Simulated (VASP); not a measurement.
The system is HfN.

```
Hf N
1.0
     2.83000    0.00000    0.00000
     0.00000    2.83000    0.00000
     0.00000    0.00000    2.83000
Hf N
1 1
Direct
  0.00000 0.00000 0.00000
  0.50000 0.50000 0.50000
```

- Program: VASP 6.6.1
- Task: relaxation of cell and atoms
- Functional: LDA
- Potentials or basis: VASP PAW LDA potentials, release 64 (Hf_pv, N)
- Cutoff: 600 eV
- k mesh: 8 × 8 × 8
- Occupations: fermi-dirac, width 0.1 eV
- Spin: no spin polarisation

At the start: pressure -17.8 GPa; volume 11.33 Å³/atom.

Task: How do energy, volume and symmetry change on relaxing?

Result: Over 4 steps the energy falls by 48.6 meV/atom and the volume is 10.52 Å³/atom (-7.2 %); space group Pm-3m (No. 221, to 0.1 Å) before and after.

Step by step:
| step | energy change (eV) | largest force (eV/Å) | pressure (GPa) | volume (Å³) |
| --- | --- | --- | --- | --- |
| 1 | 0.0000 | 0.0000 | -17.75 | 22.67 |
| 2 | 0.1531 | 0.0000 | 39.63 | 18.79 |
| 3 | -0.0970 | 0.0000 | -0.64 | 21.07 |
| 4 | -0.0971 | 0.0000 | -0.08 | 21.03 |

Final structure:
```
CELL_PARAMETERS angstrom
2.76026 0.00000 0.00000
0.00000 2.76026 0.00000
0.00000 0.00000 2.76026
ATOMIC_POSITIONS crystal
Hf 0.00000 0.00000 0.00000
N 0.50000 0.50000 0.50000
```

Caveat: an odd number of electrons without spin polarisation forces a metal; a magnetic or distorted state may lie lower.

The LDA cell relaxation behind this (2 atoms in its input) took 14 s of wall time on one MPI rank of Intel Xeon 8481C. Command: `mpirun -np 1 vasp_std > vasp.out`. The host was shared, so the time is rough.
